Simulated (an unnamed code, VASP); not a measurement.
# Al in VASP and in the unnamed code

```
Al
1.0
     0.00000    2.02032    2.02032
     2.02032    0.00000    2.02032
     2.02032    2.02032    0.00000
Al
1
Direct
  0.00000 0.00000 0.00000
```

Alike in both runs: functional PBE; k mesh 32 × 32 × 32; occupations gaussian, width 0.1 eV; no spin polarisation.

The unnamed code relaxed the structure, and its values are those at the end. VASP's run is a single point on that final structure, the one shown.

```csv
,VASP,unnamed code
version,VASP 6.6.1,unnamed code
potentials or method,"VASP PAW PBE potentials, release 64 (Al)","scalar-relativistic, plane waves, PAW"
plane-wave cutoff (eV),520,420
valence electrons in the cell,3,3
```

|  | VASP | unnamed code | unnamed code less VASP |
| --- | --- | --- | --- |
| gap on the k mesh at the Fermi level (eV) | none | none | - |
| pressure (GPa) | 0.0 | 0.0 | +0.04 |

A gap of «none» marks a metal or a gap that the smearing closes.

How long it took:

- unnamed code: 4.8 s of wall time on 4 threads of an Intel Xeon Platinum 8488C (Sapphire Rapids), started by `dft run input.yaml --threads 4 --pin off --max-ram 12288MiB --backend cpu --events-out ev --progress --plain --runs-dir out`.

Each run was timed once on a shared host, so it is rough. The unnamed code's time covers its whole relaxation, of 4 steps. The unnamed code was a development build. These times show the scale of the cost.
